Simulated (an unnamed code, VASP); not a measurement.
## Mn: VASP beside the unnamed code

```xyz
3
Lattice="3.8686 0.0000 0.0000 -1.9343 3.3503 0.0000 0.0000 0.0000 2.4341" Properties=species:S:1:pos:R:3 pbc="T T T"
Mn    1.9343    3.3503    0.0000
Mn    0.0000    2.2335    1.2170
Mn    1.9343    1.1168    1.2170
```

Alike in both runs: task single point; functional LDA; k mesh 11 × 11 × 15; occupations fermi-dirac, width 0.1 eV; no spin polarisation.

|  | VASP | unnamed code |
| --- | --- | --- |
| version | VASP 6.6.1 | unnamed code |
| potentials or method | VASP PAW LDA potentials, release 64 (Mn_pv), cutoff 520 eV | plane waves (420 eV) with PAW, scalar-relativistic |
| valence electrons in the cell | 39 | 45 |

VASP gave:

| Property | Result |
| --- | --- |
| pressure (GPa) | -11.2 |
| traceless stress, the component that is largest in VASP (GPa) | 0.38 |

Q: What did the unnamed code give for the same quantities?

A: Pressure (GPa): -11.7; traceless stress, the component that is largest in VASP (GPa): 0.56.

LDA's correlation is that of Perdew and Zunger in VASP and of Perdew and Wang (1992) in the unnamed code. VASP's potentials hold 39 valence electrons a cell and the unnamed code's 45, so a difference there can come from the potentials and not from the codes.

How long it took:

- unnamed code: 3.2 s of wall time on 2 threads of an Intel Xeon Platinum 8259CL (Skylake/Cascade Lake), started by `dft run input.yaml --threads 2 --pin off --max-ram 5120MiB --backend cpu --events-out ev --progress --plain --runs-dir out`.

Each run was timed once on a host shared with other jobs, which can slow it. A time includes anything else that the run computed. The unnamed code was a development build.
